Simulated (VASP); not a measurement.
Write the native input for VASP 6.6.1 that does the following.

- Task: relaxation of cell and atoms
- Functional: PBEsol
- Potentials or basis: VASP PAW PBE potentials, release 64 (Al, O)
- Cutoff: 600 eV
- k mesh: 6 × 6 × 6
- Occupations: gaussian, width 0.02 eV
- Spin: no spin polarisation
- Dipole correction: no
- Further INCAR settings: ALGO = Normal; EDIFF = 1e-07; IBRION = 2; EDIFFG = -0.005; NSW = 100; ISIF = 3

The structure of Al2O3 lies in POSCAR:

```
Al2O3
1.0
    4.8355584300     -2.7521685300      0.0000000000
    4.8355584300      2.7521685300      0.0000000000
    0.0000000000      0.0000000000      4.9245329300
Al O
4 6
Direct
    0.9923289800      0.6713632200      0.9317722300
    0.3286367800      0.0076710200      0.9317722300
    0.6713632200      0.9923289800      0.4317722300
    0.0076710200      0.3286367800      0.4317722300
    0.7808982100      0.2191017900      0.4891512000
    0.8989371300      0.6588360100      0.5875221700
    0.3411639900      0.1010628700      0.5875221700
    0.6588360100      0.8989371300      0.0875221700
    0.1010628700      0.3411639900      0.0875221700
    0.2191017900      0.7808982100      0.9891512000
```

These files were run (other wordings do the same):

INCAR

```
PREC = Accurate ; ENCUT = 600
EDIFF = 1E-7 ; ISMEAR = 0
SIGMA = 0.02 ; LREAL = False
LASPH = True ; NELM = 120
ALGO = Normal ; ISIF = 3
LWAVE = False ; LCHARG = False
GGA = PS ; IBRION = 2
NSW = 100 ; EDIFFG = -0.005
GGA_COMPAT = False ; NELMIN = 4
```

KPOINTS

```
Automatic mesh
0
Gamma
  6 6 6
```

Potentials or basis: VASP PAW PBE potentials, release 64 (Al, O).

Run with:

```bash
$ cat potpaw_PBE.64/Al/POTCAR potpaw_PBE.64/O/POTCAR > POTCAR
$ mpirun -np 1 vasp_std > vasp.out
```

Results of the run:

The relaxed volume is 13.26 Å³/atom, the relaxed cell is a = 5.589 Å, b = 5.589 Å, c = 4.939 Å, α = 90.00°, β = 90.00°, γ = 59.24° and the space group after relaxing (to 0.1 Å) is Cmc2_1 (No. 36). The energy gained by relaxing is 1.0 meV/atom. The ionic steps are 13 and the pressure after relaxing is 0.0 GPa. The band gap on the k mesh is 4.17 eV.

Caveat: the PAW data sets were made with another functional, which shifts forces and pressure a little.

Wall time 42 min on 1 thread of Intel Xeon 8259CL, on a shared host, peak memory 0.42 GiB.
